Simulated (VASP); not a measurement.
Cd2Cu2O, 5 atoms in the cell. Symmetry: P-3m1, No. 164, trigonal system. The conventional cell has a = 3.174 Å, b = 3.174 Å, c = 8.704 Å, α = 90.00°, β = 90.00°, γ = 120.00°. Cd (site symmetry 3m) has 3 O at 2.36 Å and 3 Cu at 2.73 Å and 6 Cd at 3.17 Å within 3.2 Å. Cu (site symmetry 3m) has 9 Cu at 2.48 to 3.17 Å and 3 Cd at 2.73 Å within 3.3 Å. Within 3.2 Å of O (site symmetry -3m) lie 6 Cd at 2.36 Å and 6 O at 3.17 Å. 

| Property | Result |
| --- | --- |
| Program | VASP 6.6.1 |
| Task | single point |
| Functional | PBE |
| Potentials or basis | VASP PAW PBE potentials, release 64 (Cd, Cu, O) |
| Cutoff | 520 eV |
| k mesh | 12 × 12 × 4 |
| Occupations | gaussian, width 0.1 eV |
| Spin | no spin polarisation |
| Dipole correction | no |
| Further INCAR settings | ALGO = Normal; EDIFF = 1e-06; NBANDS = 34 |

Potentials or basis: VASP PAW PBE potentials, release 64 (Cd, Cu, O).

Command:

```sh
$ cat potpaw_PBE.64/Cd/POTCAR potpaw_PBE.64/Cu/POTCAR potpaw_PBE.64/O/POTCAR > POTCAR
$ mpirun -np 1 vasp_std > vasp.out
```

Hardware: 1 thread of Intel(R) Xeon(R) 6975P-C (Granite Rapids), with other jobs on the host.

**Question.** Estimate the wall time of this run.

**Answer.** Run time: 62 s on 1 thread of Intel(R) Xeon(R) 6975P-C (Granite Rapids) (shared host), peak memory 0.3 GiB. Counts: scf iterations 15, k points 69.
